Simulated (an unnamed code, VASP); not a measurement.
One calculation of MgMo, two programs

Contents of INCAR:

```
PREC = Accurate ; ENCUT = 520
EDIFF = 1E-8 ; ISMEAR = -1
SIGMA = 0.03 ; LREAL = F
LASPH = T ; NELM = 60
ALGO = Normal ; ISIF = 2
LWAVE = F ; LCHARG = F
GGA = PS ; LEFG = T
NBANDS = 15
```

The input KPOINTS:

```
regular mesh
0
Gamma
  4 4 4
```

The input POSCAR:

```
MgMo
1.0
    1.4078522622     -0.8128238825      4.8762299416
    0.0000000000      1.6256477651      4.8762299416
   -1.4078522622     -0.8128238825      4.8762299416
Mg Mo
1 1
Direct
    0.0000000000      0.0000000000      0.0000000000
    0.5000000000      0.5000000000      0.5000000000
```

Input for the unnamed code:

```yaml
crystal:
  lattice:
    - [1.4078522622, -0.8128238825, 4.8762299416]
    - [0.0, 1.6256477651, 4.8762299416]
    - [-1.4078522622, -0.8128238825, 4.8762299416]
  atoms:
    - { symbol: Mg, position: [0.0, 0.0, 0.0] }
    - { symbol: Mo, position: [0.5, 0.5, 0.5] }
kpoints:
  mp_grid: { grid: [4, 4, 4] }
scf:
  occupations: { method: fermi_dirac, width: 0.03 }
hamiltonian:
  xc: pbesol
  pseudopotentials: { kind: paw }
output:
  forces: true
  stress: true
  eigenvalues: true
  efg: { contact_densities: true }
  write_density: true
  write_potential: true
  elf: true
  volumetric_format: npy
```

Alike in both runs: task electric field gradients; functional PBEsol; k mesh 4 × 4 × 4; occupations fermi-dirac, width 0.03 eV; no spin polarisation.

|  | VASP | unnamed code |
| --- | --- | --- |
| version | VASP 6.6.1 | unnamed code |
| potentials or method | VASP PAW PBE potentials, release 64 (Mg, Mo_sv) | PAW with the unnamed code's default frozen-core files, scalar-relativistic |
| plane-wave cutoff (eV) | 520 | 420 |
| valence electrons in the cell | 16 | 24 |

The unnamed code gave:

* pressure (GPa): 1.4
* traceless stress, the component that is largest in VASP (GPa): -3.84
* size of Vzz on the site where it differs most (V/Å²): 116.5

Estimate VASP's values.

pressure (GPa): 1.7; traceless stress, the component that is largest in VASP (GPa): -3.96; size of Vzz on the site where it differs most (V/Å²): 122.1.

VASP's potentials were made for PBE, not for PBEsol. VASP's potentials hold 16 valence electrons a cell and the unnamed code's 24, so a difference there can come from the potentials and not from the codes.

The k mesh is coarse, so the values compare programs but aren't converged.

How long it took:

- unnamed code: 9.8 s of wall time on 1 thread of an AMD EPYC (Zen 3), started by `dft run input.yaml --threads 1 --pin off --max-ram 2048MiB --backend cpu --events-out ev --progress --plain --runs-dir out`.

Each time is that of a single run on a host shared with other jobs, which can slow it. A time includes anything else that the run computed. The unnamed code was a development build. These times show the scale of the cost.
